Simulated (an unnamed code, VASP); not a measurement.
# One calculation of CsI, two programs

Contents of INCAR:

```
ALGO = Normal
EDIFF = 1E-6
ENCUT = 500
GGA = PE
GGA_COMPAT = F
ISIF = 2
ISMEAR = 0
LASPH = T
LCHARG = T
LELF = T
LREAL = F
LVHAR = T
LWAVE = F
NBANDS = 15
NELM = 120
PREC = Accurate
SIGMA = 0.02
```

The input KPOINTS:

```
k-points
0
Gamma
  6 6 6
```

The input POSCAR:

```
CsI
1.0
    0.0000000000      3.8057957527      3.8057957527
    3.8057957527      0.0000000000      3.8057957527
    3.8057957527      3.8057957527      0.0000000000
Cs I
1 1
Direct
    0.0000000000      0.0000000000      0.0000000000
    0.5000000000      0.5000000000      0.5000000000
```

Input for the unnamed code:

```yaml
crystal:
  lattice:
    - [0.0, 3.8057957527, 3.8057957527]
    - [3.8057957527, 0.0, 3.8057957527]
    - [3.8057957527, 3.8057957527, 0.0]
  atoms:
    - { symbol: Cs, position: [0.0, 0.0, 0.0] }
    - { symbol: I, position: [0.5, 0.5, 0.5] }
basis:
  ecutwfc: 420
kpoints:
  mp_grid: { grid: [6, 6, 6] }
hamiltonian:
  xc: pbe
scf:
  occupations: { method: gaussian, width: 0.02 }
output:
  forces: true
  stress: true
  eigenvalues: true
```

Alike in both runs: task single point; functional PBE; k mesh 6 × 6 × 6; occupations gaussian, width 0.02 eV; no spin polarisation.

```csv
,VASP,unnamed code
version,VASP 6.6.1,unnamed code
potentials or method,"VASP PAW PBE potentials, release 64 (Cs_sv, I), cutoff 500 eV","scalar-relativistic, plane waves, PAW"
valence electrons in the cell,16,26
```

VASP gave:

| Property | Result |
| --- | --- |
| gap on the k mesh at the Fermi level (eV) | 4.06 |
| least direct gap on the mesh (eV) | 4.06 |
| pressure (GPa) | 1.0 |

Q: Which values does the unnamed code return?

A: gap on the k mesh at the Fermi level (eV): 4.07; least direct gap on the mesh (eV): 4.07; pressure (GPa): 1.0.

VASP's potentials hold 16 valence electrons a cell and the unnamed code's 26, so a difference there can come from the potentials and not from the codes.

Neither program's run includes spin-orbit coupling.

Time and hardware:

- unnamed code: 2.4 s of wall time on 1 thread (processor not recorded), started by `dft run input.yaml --threads 1 --pin off --max-ram 2560MiB --backend cpu --events-out ev --progress --plain --runs-dir out`.

Each run was timed once on a host shared with other jobs, which can slow it. A time includes anything else that the run computed. The unnamed code was a development build. These times show the scale of the cost.
